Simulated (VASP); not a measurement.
Wanted: the native input for a VASP 6.6.1 run.

```
Task                               : single point
Functional                         : HSE06
Potentials or basis                : VASP PAW PBE potentials, release 64 (Ba_sv, S)
Cutoff                             : 520 eV
k mesh                             : 6 × 6 × 6
Occupations                        : gaussian, width 0.01 eV
Spin                               : no spin polarisation
Dipole correction                  : no
Grid for exact exchange (PRECFOCK) : Normal
Further INCAR settings             : ALGO = Normal; EDIFF = 1e-06; NBANDS = 15
Share of exact exchange            : 0.25
Screening parameter                : 0.2079 1/Å
```

BaS:

```xyz
2
Lattice="0.0000 3.2693 3.1926 3.2693 0.0000 3.1926 3.2693 3.2693 0.0000" Properties=species:S:1:pos:R:3 pbc="T T T"
Ba    0.0000    0.0000    0.0000
S     3.2693    3.2693    3.1926
```

This cell differs from its parent crystal: epitaxial xy strain +1.8%.

These files were run (other wordings do the same):

POSCAR

```
BaS
1.0
    0.0000000000      3.2692870207      3.1925847480
    3.2692870207      0.0000000000      3.1925847480
    3.2692870207      3.2692870207      0.0000000000
Ba S
1 1
Direct
    0.0000000000      0.0000000000      0.0000000000
    0.5000000000      0.5000000000      0.5000000000
```

INCAR.step1

```
SYSTEM = BaS
  PREC = Accurate
  ENCUT = 520
  EDIFF = 1E-5
  ISMEAR = 0
  SIGMA = 0.01
  LREAL = .FALSE.
  LASPH = .TRUE.
  NELM = 80
  ALGO = Normal
  ISIF = 2
  LWAVE = .TRUE.
  GGA = PE
  NBANDS = 15
  KPAR = 4
```

INCAR.step2

```
SYSTEM = BaS
  PREC = Accurate
  ENCUT = 520
  EDIFF = 1E-6
  ISMEAR = 0
  SIGMA = 0.01
  LREAL = .FALSE.
  LASPH = .TRUE.
  NELM = 80
  ALGO = Normal
  ISIF = 2
  LWAVE = .FALSE.
  LCHARG = .TRUE.
  GGA = PE
  LHFCALC = .TRUE.
  HFSCREEN = 0.2079
  PRECFOCK = Normal
  LVHAR = .TRUE.
  ISTART = 1
  NBANDS = 15
  KPAR = 4
```

KPOINTS

```
Automatic mesh
0
G
  6 6 6
  0 0 0
```

Potentials or basis: VASP PAW PBE potentials, release 64 (Ba_sv, S).

The run is started by

```sh
$ cat potpaw_PBE.64/Ba_sv/POTCAR potpaw_PBE.64/S/POTCAR > POTCAR
$ cp INCAR.step1 INCAR
$ mpirun -np 4 vasp_std > vasp.out
$ cp INCAR.step2 INCAR
$ mpirun -np 4 vasp_std > vasp.out
```

Results of the run:

- Pressure: -1.0 GPa
- Band gap on the k mesh: 3.04 eV (least direct gap 3.23 eV)

Caveat: the cell differs from its parent crystal (epitaxial xy strain +1.8%); the PAW data sets were made with another functional, which shifts forces and pressure a little; spin-orbit coupling is left out, which moves the levels of the heavy elements.

Run time: 36 min on 4 MPI ranks on Intel(R) Xeon(R) Platinum 8259CL CPU @ 2.50GHz (Skylake/Cascade Lake), with other jobs on the host, peak memory 0.34 GiB a rank.
